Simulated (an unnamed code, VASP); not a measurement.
**Two plane-wave programs on KBr**

File INCAR:

```
SYSTEM = KBr
PREC     = Accurate       ! precision mode
ENCUT    = 600            ! plane-wave cutoff, eV
EDIFF    = 1E-6           ! SCF threshold, eV
ISMEAR   = 0              ! smearing method
SIGMA    = 0.02           ! smearing width, eV
LREAL    = .False.        ! projectors in reciprocal space
LASPH    = .True.         ! aspherical terms in the spheres
NELM     = 80             ! most SCF steps
ALGO     = Normal         ! electronic algorithm
ISIF     = 3              ! what is computed and relaxed
LWAVE    = .False.        ! write WAVECAR
LCHARG   = .False.        ! write CHGCAR
GGA      = PS             ! functional
IBRION   = 2              ! ionic algorithm
NSW      = 65             ! ionic steps
EDIFFG   = -0.01          ! ionic threshold
```

File KPOINTS:

```
regular mesh
0
Gamma
  6 6 3
  0 0 0
```

POSCAR

```
KBr
1.0
    4.6310012817      0.0000000000      0.0000000000
   -2.3155006408      4.0105647549      0.0000000000
    0.0000000000      0.0000000000      7.5623572180
K Br
2 2
Direct
    0.0000000000      0.0000000000      0.0000000000
    0.0000000000      0.0000000000      0.5000000000
    0.3333333333      0.6666666667      0.2500000000
    0.6666666667      0.3333333333      0.7500000000
```

Input for the unnamed code:

```yaml
crystal:
  lattice:
    - [4.6310012817, 0.0, 0.0]
    - [-2.3155006408, 4.0105647549, 0.0]
    - [0.0, 0.0, 7.562357218]
  atoms:
    - { symbol: K, position: [0.0, 0.0, 0.0] }
    - { symbol: Br, position: [0.3333333333, 0.6666666667, 0.25] }
    - { symbol: K, position: [0.0, 0.0, 0.5] }
    - { symbol: Br, position: [0.6666666667, 0.3333333333, 0.75] }
basis:
  ecutwfc: 420
kpoints:
  mp_grid: { grid: [6, 6, 3] }
hamiltonian:
  xc: pbesol
scf:
  occupations: { method: gaussian, width: 0.02 }
output:
  forces: true
  stress: true
  eigenvalues: true
  populations: true
relax:
  adjacent_minimum: "off"
  f_tol: 0.01
  max_steps: 45
  cell: { stress_tol: 0.05 }
```

Alike in both runs: task relaxation of cell and atoms; functional PBEsol; k mesh 6 × 6 × 3; occupations gaussian, width 0.02 eV; no spin polarisation.

```csv
,VASP,unnamed code
version,VASP 6.6.1,unnamed code
potentials or method,"VASP PAW PBE potentials, release 64 (K_sv, Br)","scalar-relativistic, plane waves, PAW"
plane-wave cutoff (eV),600,420
valence electrons in the cell,32,32
```

```tsv
	VASP	unnamed code	unnamed code less VASP
gap on the k mesh at the Fermi level, each at its own relaxed structure (eV)	4.25	4.27	+0.017
relaxed volume (Å³/atom)	35.32	35.14	-0.180
```

VASP's potentials were made for PBE, not for PBEsol.

Cost of the runs:

- unnamed code: 11 s of wall time on 1 thread of an Arm Neoverse V2, started by `dft run input.yaml --threads 1 --pin off --max-ram 2560MiB --backend cpu --events-out ev --progress --plain --runs-dir out`.

Each time is that of a single run on a host shared with other jobs, which can slow it. The unnamed code's time covers its whole relaxation, of 4 steps. The unnamed code was a development build.
